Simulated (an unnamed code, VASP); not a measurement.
**Two plane-wave programs on MoS2**

File POSCAR:

```
MoS2
1.0
    3.1842713585      0.0000000000      0.0000000000
   -1.5921356792      2.7576598890      0.0000000000
    0.0000000000      0.0000000000     28.4188140530
Mo S
3 6
Direct
    0.6666666667      0.3333333333      0.0000000000
    0.3333333333      0.6666666667      0.7661578516
    0.3333333333      0.6666666667      0.2285639549
    0.3333333333      0.6666666667      0.0546374042
    0.6666666667      0.3333333333      0.8260779181
    0.6666666667      0.3333333333      0.2831796040
    0.3333333333      0.6666666667      0.9453625958
    0.6666666667      0.3333333333      0.7168203960
    0.6666666667      0.3333333333      0.1739220819
```

INCAR.step1

```
SYSTEM = MoS2
PREC = Accurate
ENCUT = 520
ISMEAR = 0
SIGMA = 0.05
LREAL = .False.
LASPH = .True.
NELM = 80
NBANDS = 49
GGA = PE
ALGO = Normal
EDIFF = 1E-4
LWAVE = .True.
LCHARG = .False.
```

File INCAR.step2:

```
SYSTEM = MoS2
PREC = Accurate
ENCUT = 520
EDIFF = 1E-6
ISMEAR = 0
SIGMA = 0.05
LREAL = .False.
LASPH = .True.
NELM = 80
ALGO = Normal
ISIF = 2
LWAVE = .False.
LCHARG = .False.
METAGGA = R2SCAN
LMIXTAU = .True.
NBANDS = 49
ISTART = 1
```

File KPOINTS:

```
regular mesh
0
Gamma
  12 12 1
  0 0 0
```

Input for the unnamed code:

```yaml
crystal:
  lattice:
    - [3.1842713585, 0.0, 0.0]
    - [-1.5921356792, 2.757659889, 0.0]
    - [0.0, 0.0, 28.418814053]
  atoms:
    - { symbol: Mo, position: [0.6666666667, 0.3333333333, 0.0] }
    - { symbol: Mo, position: [0.3333333333, 0.6666666667, 0.7661578516] }
    - { symbol: Mo, position: [0.3333333333, 0.6666666667, 0.2285639549] }
    - { symbol: S, position: [0.3333333333, 0.6666666667, 0.0546374042] }
    - { symbol: S, position: [0.6666666667, 0.3333333333, 0.8260779181] }
    - { symbol: S, position: [0.6666666667, 0.3333333333, 0.283179604] }
    - { symbol: S, position: [0.3333333333, 0.6666666667, 0.9453625958] }
    - { symbol: S, position: [0.6666666667, 0.3333333333, 0.716820396] }
    - { symbol: S, position: [0.6666666667, 0.3333333333, 0.1739220819] }
basis:
  ecutwfc: 500
kpoints:
  mp_grid: { grid: [12, 12, 1] }
hamiltonian:
  xc: r2scan
scf:
  occupations: { method: gaussian, width: 0.05 }
output:
  forces: true
  stress: true
  eigenvalues: true
```

Alike in both runs: task single point; functional r2SCAN; k mesh 12 × 12 × 1; occupations gaussian, width 0.05 eV; no spin polarisation.

|  | VASP | unnamed code |
| --- | --- | --- |
| version | VASP 6.6.1 | unnamed code |
| potentials or method | VASP PAW PBE potentials, release 64 (Mo_sv, S) | scalar-relativistic, plane waves, PAW |
| plane-wave cutoff (eV) | 520 | 500 |
| valence electrons in the cell | 78 | 78 |

|  | VASP | unnamed code | unnamed code less VASP |
| --- | --- | --- | --- |
| gap on the k mesh at the Fermi level (eV) | 1.16 | 1.15 | -0.015 |
| least direct gap on the mesh (eV) | 1.68 | 1.68 | -0.003 |
| rms of the force components (eV/Å) | 1.091 | 1.092 | +0.0009 |

VASP's potentials were made for PBE, not for r2SCAN. Atom by atom the forces differ by 0.002 eV/Å (rms over components).

Run times:

- unnamed code: 19 s of wall time on 2 threads of a virtual AMD Turin (Zen 5), started by `dft run input.yaml --threads 2 --pin off --max-ram 5120MiB --backend cpu --events-out ev --progress --plain --runs-dir out`.

Each run was timed once on a host shared with other jobs, which can slow it. A time includes anything else that the run computed. The unnamed code was a development build. These times show the scale of the cost.
